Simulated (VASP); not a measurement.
Crystal: AlIr.

```xyz
2
Lattice="2.9700 0.0000 0.0000 0.0000 2.9700 0.0000 0.0000 0.0000 2.9700" Properties=species:S:1:pos:R:3 pbc="T T T"
Ir    0.0000    0.0000    0.0000
Al    1.4850    1.4850    1.4850
```

- Program: VASP 6.6.1
- Task: relaxation of cell and atoms
- Functional: PBEsol
- Potentials or basis: VASP PAW PBE potentials, release 64 (Ir, Al)
- Cutoff: 500 eV
- k mesh: 14 × 14 × 14
- Occupations: gaussian, width 0.1 eV
- Spin: no spin polarisation

At the start: pressure 5.5 GPa; volume 13.10 Å³/atom.

Where does the relaxation end?

Over 16 steps the energy falls by 4.6 meV/atom and the volume is 13.38 Å³/atom (+2.1 %); space group Pm-3m (No. 221, to 0.1 Å) before and after.

The path:
```
step  energy change (eV)  largest force (eV/Å)  pressure (GPa)  volume (Å³)
   1              0.0000                0.0000            5.48        26.20
   2              0.0282                0.0000           -9.74        27.93
   3             -0.0093                0.0000           -0.07        26.76
   4             -0.0093                0.0000            0.03        26.75
   5             -0.0093                0.0000            0.04        26.75
   6             -0.0093                0.0000            0.04        26.75
   7             -0.0093                0.0000            0.04        26.75
   8             -0.0093                0.0000            0.04        26.75
   9             -0.0093                0.0000            0.04        26.75
  10             -0.0093                0.0000            0.04        26.75
  11             -0.0093                0.0000            0.04        26.75
  12             -0.0093                0.0000            0.04        26.75
  13             -0.0093                0.0000            0.04        26.75
  14             -0.0093                0.0000            0.03        26.75
  15             -0.0093                0.0000            0.03        26.75
  16             -0.0093                0.0000            0.02        26.75
```

Final structure:
```
CELL_PARAMETERS angstrom
2.99076 0.00000 0.00000
0.00000 2.99076 0.00000
0.00000 0.00000 2.99076
ATOMIC_POSITIONS crystal
Ir 0.00000 0.00000 0.00000
Al 0.50000 0.50000 0.50000
```

Caveat: the PAW data sets were made with another functional, which shifts forces and pressure a little.

Cost: the PBEsol cell relaxation behind this (2 atoms in its input) took 52 s (wall time) on one MPI rank of Intel Xeon 8481C. Launch command: `mpirun -np 1 vasp_std > vasp.out`. The host was shared with other jobs, which can slow a run.
